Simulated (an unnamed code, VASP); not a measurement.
Two plane-wave programs on Zn

```
CELL_PARAMETERS angstrom
0.00000 2.14320 2.14320
2.14320 0.00000 2.14320
2.14320 2.14320 0.00000
ATOMIC_POSITIONS crystal
Zn 0.00000 0.00000 0.00000
```

Alike in both runs: task relaxation of cell and atoms; functional PBE; k mesh 8 × 8 × 8; occupations gaussian, width 0.1 eV; no spin polarisation.

```csv
,VASP,unnamed code
version,VASP 6.6.1,unnamed code
potentials or method,"VASP PAW PBE potentials, release 64 (Zn), cutoff 500 eV","scalar-relativistic, plane waves, PAW"
valence electrons in the cell,12,12
```

|  | VASP | unnamed code | unnamed code less VASP |
| --- | --- | --- | --- |
| gap on the k mesh at the Fermi level, each at its own relaxed structure (eV) | none | none | - |
| relaxed volume (Å³/atom) | 15.20 | 15.25 | +0.047 |
| relaxed cell length with the largest relative difference (Å) | 2.781 | 2.784 | +0.0028 |

A gap of «none» marks a metal or a gap that the smearing closes.

Noted on VASP's run: the volume moved by over 15 %.

Cost of the runs:

|  | VASP | unnamed code |
| --- | --- | --- |
| wall time | not given | 5.7 s |
| run on | 1 core | 1 thread |
| processor | Intel Xeon 6975P-C (Granite Rapids) | not recorded |
| launch command | `mpirun -np 1 vasp_std > vasp.out` | `dft run input.yaml --threads 1 --pin off --max-ram 1331MiB --backend cpu --events-out ev --progress --plain --runs-dir out` |

Each time is that of a single run on a shared host, so it is rough. The unnamed code's time covers its whole relaxation, of 5 steps. The unnamed code was a development build. These times show the scale of the cost.
